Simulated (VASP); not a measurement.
A run of VASP 6.6.1 is set up as follows.

INCAR

```
SYSTEM = PbO2
ALGO = Normal
EDIFF = 1E-6
ENCUT = 600
GGA = CA
GGA_COMPAT = .False.
ISIF = 2
ISMEAR = -1
LASPH = .True.
LCHARG = .False.
LREAL = .False.
LWAVE = .False.
NBANDS = 20
NELM = 120
PREC = Accurate
SIGMA = 0.05
```

The input KPOINTS:

```
k-points
0
Gamma
  6 6 6
  0 0 0
```

File POSCAR:

```
PbO2
1.0
    0.0000000000      2.5565615894      2.5565615894
    2.5565615894      0.0000000000      2.5565615894
    2.5565615894      2.5565615894      0.0000000000
Pb O
1 2
Direct
    0.0000000000      0.0000000000      0.0000000000
    0.2500000000      0.2500000000      0.2500000000
    0.7500000000      0.7500000000      0.7500000000
```

Potentials or basis: VASP PAW LDA potentials, release 64 (Pb_d, O).

Command:

```console
$ cat potpaw_LDA.64/Pb_d/POTCAR potpaw_LDA.64/O/POTCAR > POTCAR
$ mpirun -np 1 vasp_std > vasp.out
```

Estimate the band gap on the k mesh.

zero (bands 13 and 14 overlap by 1.33 eV).

What does it give for the pressure?

20.6 GPa.

Caveat: the cell stands under pressure; spin-orbit coupling is left out, which moves the levels of the heavy elements.

Cost: the LDA single point behind this (3 atoms in its input) took 18 s (wall time) on one MPI rank of Intel Xeon 8481C. The host was shared with other jobs, which can slow a run.
